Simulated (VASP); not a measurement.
NiSb:

```xyz
2
Lattice="2.9998 0.0000 0.0000 0.0000 2.9998 0.0000 0.0000 0.0000 3.9319" Properties=species:S:1:pos:R:3 pbc="T T T"
Ni    1.4999    1.4999    1.9659
Sb    0.0000    0.0000    0.0000
```

```yaml
Program: VASP 6.6.1
Task: relaxation of cell and atoms
Functional: PBE
Potentials_or_basis: VASP PAW PBE potentials, release 64 (Ni, Sb)
Cutoff: 600 eV
k_mesh: 18 × 18 × 14
Occupations: gaussian, width 0.1 eV
Spin: no spin polarisation
```

At the start: pressure -0.9 GPa; volume 17.69 Å³/atom.

Task: Where does the relaxation end?

Result: Over 10 steps the energy falls by 101.0 meV/atom and the volume is 17.38 Å³/atom (-1.8 %); space group P4/mmm (No. 123, to 0.1 Å) before, Pm-3m (No. 221, to 0.1 Å).

The path:
```tsv
step	energy change (eV)	largest force (eV/Å)	pressure (GPa)	volume (Å³)
1	0.0000	0.0000	-0.95	35.38
2	-0.1182	0.0000	0.06	34.79
3	-0.1713	0.0000	2.02	34.12
4	-0.1428	0.0000	8.56	32.47
5	-0.1778	0.0000	4.55	33.44
6	-0.1811	0.0000	-4.13	36.28
7	-0.1997	0.0000	-0.43	34.88
8	-0.1997	0.0000	-0.30	34.85
9	-0.2008	0.0000	-0.27	34.83
10	-0.2020	0.0000	-0.03	34.75
```

Final structure:
```yaml
crystal:
  lattice:
    - [3.26791, 0.00000, 0.00000]
    - [0.00000, 3.26791, 0.00000]
    - [0.00000, 0.00000, 3.25430]
  atoms:
    - { symbol: Ni, position: [0.50000, 0.50000, 0.50000] }
    - { symbol: Sb, position: [0.00000, 0.00000, 0.00000] }
```

Caveat: a cell axis changed by over 15 % at a fixed basis, so the end point is rough; an odd number of electrons without spin polarisation forces a metal; a magnetic or distorted state may lie lower.

Time and hardware: the PBE cell relaxation behind this (2 atoms in its input) took 7.9 min on one MPI rank of AMD EPYC 9R45 (Zen 5). Command: `mpirun -np 1 vasp_std > vasp.out`. The host was shared, so the time is rough.
